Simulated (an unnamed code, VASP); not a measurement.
# Two plane-wave programs on Zn

File INCAR:

```
  ALGO = Normal
  EDIFF = 1E-6
  EDIFFG = -0.01
  ENCUT = 600
  IBRION = 2
  ISIF = 3
  ISMEAR = -1
  LASPH = True
  LCHARG = False
  LREAL = False
  LWAVE = False
  NELM = 100
  NSW = 80
  PREC = Accurate
  SIGMA = 0.1
```

File KPOINTS:

```
k-points
0
Gamma
  10 10 10
```

POSCAR

```
Zn
1.0
    0.0000000000      2.7383746181      2.7383746181
    2.7383746181      0.0000000000      2.7383746181
    2.7383746181      2.7383746181      0.0000000000
Zn
2
Direct
    0.1250000000      0.1250000000      0.1250000000
    0.8750000000      0.8750000000      0.8750000000
```

Input for the unnamed code:

```yaml
crystal:
  lattice:
    - [0.0, 2.7383746181, 2.7383746181]
    - [2.7383746181, 0.0, 2.7383746181]
    - [2.7383746181, 2.7383746181, 0.0]
  atoms:
    - { symbol: Zn, position: [0.125, 0.125, 0.125] }
    - { symbol: Zn, position: [0.875, 0.875, 0.875] }
hamiltonian:
  xc: lda
  pseudopotentials:
    kind: paw
    paw:
      Zn: "pseudopotentials/Zn.paw"
basis:
  ecutwfc: 420
  fft_grid_basis: typed
kpoints:
  mp_grid: { grid: [10, 10, 10], shift: [0, 0, 0] }
magnetization:
  spin_polarized: false
scf:
  occupations: { method: fermi_dirac, width: 0.1 }
relax:
  max_steps: 60
  f_tol: 0.01
  cell: {}
output:
  write_density: true
  write_potential: true
  elf: true
  volumetric_format: npy
```

Alike in both runs: task relaxation of cell and atoms; functional LDA; k mesh 10 × 10 × 10; occupations fermi-dirac, width 0.1 eV; no spin polarisation.

|  | VASP | unnamed code |
| --- | --- | --- |
| version | VASP 6.6.1 | unnamed code |
| potentials or method | VASP PAW LDA potentials, release 64 (Zn), cutoff 600 eV | plane waves (420 eV) with PAW, scalar-relativistic |
| valence electrons in the cell | 24 | 24 |

The unnamed code gave:

* relaxed volume (Å³/atom): 21.36
* relaxed cell length with the largest relative difference (Å): 3.924

Estimate VASP's values.

relaxed volume (Å³/atom): 21.51; relaxed cell length with the largest relative difference (Å): 3.933.

LDA's correlation is that of Perdew and Zunger in VASP and of Perdew and Wang (1992) in the unnamed code.

Cost of the runs:

|  | unnamed code | VASP |
| --- | --- | --- |
| wall time | 10 s | not given |
| run on | 2 threads | 1 core |
| processor | AMD EPYC 9R45 (Zen 5) | Intel Xeon Platinum 8259CL (Skylake/Cascade Lake) |
| launch command | `dft run input.yaml --threads 2 --pin off --max-ram 5120MiB --backend cpu --events-out ev --progress --plain --runs-dir out` | `mpirun -np 1 vasp_std > vasp.out` |

Each run was timed once on a shared host, so it is rough. The unnamed code's time covers its whole relaxation, of 5 steps. The unnamed code was a development build.
